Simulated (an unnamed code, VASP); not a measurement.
**Cu2H3 in VASP and in the unnamed code**

File INCAR:

```
PREC = Accurate
ENCUT = 600
EDIFF = 1E-6
ISMEAR = 0
SIGMA = 0.1
LREAL = F
LASPH = T
NELM = 60
ALGO = Fast
ISIF = 3
LWAVE = F
LCHARG = F
GGA = PE
IBRION = 2
NSW = 90
EDIFFG = -0.04
```

Contents of KPOINTS:

```
Automatic mesh
0
Gamma
  6 4 4
```

Contents of POSCAR:

```
Cu2H3
1.0
    3.2918257000      0.0000000000      0.0000000000
    0.0000000000      4.0495665500      0.0000000000
    0.0000000000      0.0000000000      4.8818395300
Cu H
2 3
Direct
    0.5000000000      0.5000000000      0.5000000000
    0.5000000000      0.0000000000      0.5000000000
    0.0000000000      0.0000000000      0.5000000000
    0.5000000000      0.0000000000      0.0000000000
    0.0000000000      0.0000000000      0.0000000000
```

Input for the unnamed code:

```yaml
crystal:
  lattice:
    - [3.2918257, 0.0, 0.0]
    - [0.0, 4.04956655, 0.0]
    - [0.0, 0.0, 4.88183953]
  atoms:
    - { symbol: Cu, position: [0.5, 0.5, 0.5] }
    - { symbol: Cu, position: [0.5, 0.0, 0.5] }
    - { symbol: H, position: [0.0, 0.0, 0.5] }
    - { symbol: H, position: [0.5, 0.0, 0.0] }
    - { symbol: H, position: [0.0, 0.0, 0.0] }
basis:
  ecutwfc: 420
kpoints:
  mp_grid: { grid: [6, 4, 4] }
hamiltonian:
  xc: pbe
scf:
  occupations: { method: gaussian, width: 0.1 }
  lower_state_search: "off"
output:
  forces: true
  stress: true
  eigenvalues: true
relax:
  adjacent_minimum: "off"
  f_tol: 0.04
  max_steps: 70
  cell: { stress_tol: 0.4 }
```

Change from the starting cell: species swapped into the Zr3Cd2 type (Pmmm, No. 47).

Alike in both runs: task relaxation of cell and atoms; functional PBE; k mesh 6 × 4 × 4; occupations gaussian, width 0.1 eV; no spin polarisation.

|  | VASP | unnamed code |
| --- | --- | --- |
| version | VASP 6.6.1 | unnamed code |
| potentials or method | VASP PAW PBE potentials, release 64 (Cu, H) | scalar-relativistic, plane waves, PAW |
| plane-wave cutoff (eV) | 600 | 420 |
| valence electrons in the cell | 25 | 41 |

|  | VASP | unnamed code | unnamed code less VASP |
| --- | --- | --- | --- |
| gap on the k mesh at the Fermi level, each at its own relaxed structure (eV) | none | none | - |
| relaxed volume (Å³/atom) | 13.02 | 13.25 | +0.229 |
| relaxed length of the cell vector where the two differ most in proportion (Å) | 4.853 | 4.963 | +0.1101 |

A gap of «none» marks a metal or a gap that the smearing closes. VASP's potentials hold 25 valence electrons a cell and the unnamed code's 41, so a difference there can come from the potentials and not from the codes.

The k mesh is coarse, so the values compare programs but aren't converged.

How long it took:

- unnamed code: 30 s of wall time on 1 thread of an Arm Neoverse V2, started by `dft run input.yaml --threads 1 --pin off --max-ram 2560MiB --backend cpu --events-out ev --progress --plain --runs-dir out`.

Each run was timed once on a shared host, so it is rough. The unnamed code's time covers its whole relaxation, of 9 steps. The unnamed code was a development build. These times show the scale of the cost.
